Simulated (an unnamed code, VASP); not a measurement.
GaF: VASP beside the unnamed code

File INCAR:

```
PREC     = Accurate       # precision mode
ENCUT    = 520            # plane-wave cutoff, eV
EDIFF    = 1E-6           # SCF threshold, eV
ISMEAR   = -1             # smearing method
SIGMA    = 0.05           # smearing width, eV
LREAL    = False          # projectors in reciprocal space
LASPH    = True           # aspherical terms in the spheres
NELM     = 60             # most SCF steps
ALGO     = Normal         # electronic algorithm
ISIF     = 2              # what is computed and relaxed
LWAVE    = False          # write WAVECAR
LCHARG   = False          # write CHGCAR
GGA      = PE             # functional
NBANDS   = 17             # bands
```

File KPOINTS:

```
Automatic mesh
0
Gamma
  8 8 8
```

Contents of POSCAR:

```
GaF
1.0
    3.1659200000      0.0000000000      0.0000000000
    0.0000000000      3.1659200000      0.0000000000
    0.0000000000      0.0000000000      3.1659200000
Ga F
1 1
Direct
   -0.0012680000      0.0057530000      0.0007720000
    0.4828380000      0.4864110000      0.4945930000
```

The input input.yaml:

```yaml
crystal:
  lattice:
    - [3.16592, 0.0, 0.0]
    - [0.0, 3.16592, 0.0]
    - [0.0, 0.0, 3.16592]
  atoms:
    - { symbol: Ga, position: [-0.001268, 0.005753, 0.000772] }
    - { symbol: F, position: [0.482838, 0.486411, 0.494593] }
kpoints:
  mp_grid: { grid: [8, 8, 8] }
scf:
  occupations: { method: fermi_dirac, width: 0.05 }
hamiltonian:
  xc: pbe
  pseudopotentials: { kind: all_electron, lapw: { basis_error: 0.001 } }
output:
  forces: true
  stress: true
  eigenvalues: true
  populations: true
```

Change from the starting cell: atoms moved at random, drawn with an rms of 0.05 Å.

Alike in both runs: task single point; functional PBE; k mesh 8 × 8 × 8; occupations fermi-dirac, width 0.05 eV; no spin polarisation.

```csv
,VASP,unnamed code
version,VASP 6.6.1,unnamed code
potentials or method,"VASP PAW PBE potentials, release 64 (Ga_d, F), cutoff 520 eV","all-electron LAPW, scalar-relativistic"
```

VASP gave:

* gap on the k mesh at the Fermi level (eV): 0.34
* least direct gap on the mesh (eV): 1.14
* pressure (GPa): -0.1
* rms of the force components (eV/Å): 0.046

Q: What did the unnamed code give for the same quantities?

A: gap on the k mesh at the Fermi level (eV): 0.34; least direct gap on the mesh (eV): 1.14; pressure (GPa): 0.1; rms of the force components (eV/Å): 0.048.

Atom by atom the forces differ by 0.001 eV/Å (rms over components). The unnamed code ran all-electron here, and VASP with PAW potentials.

Time and hardware:

|  | VASP | unnamed code |
| --- | --- | --- |
| wall time | not given | 93 s |
| run on | 1 core | 1 thread |
| processor | Intel Xeon 8259CL | AMD EPYC (Zen 3) |
| launch command | `mpirun -np 1 vasp_std > vasp.out` | `dft run input.yaml --threads 1 --pin off --max-ram 3072MiB --backend cpu --events-out ev --progress --plain --runs-dir out` |

Each time is that of a single run on a host shared with other jobs, which can slow it. A run may also have computed things that aren't shown. The unnamed code was a development build.
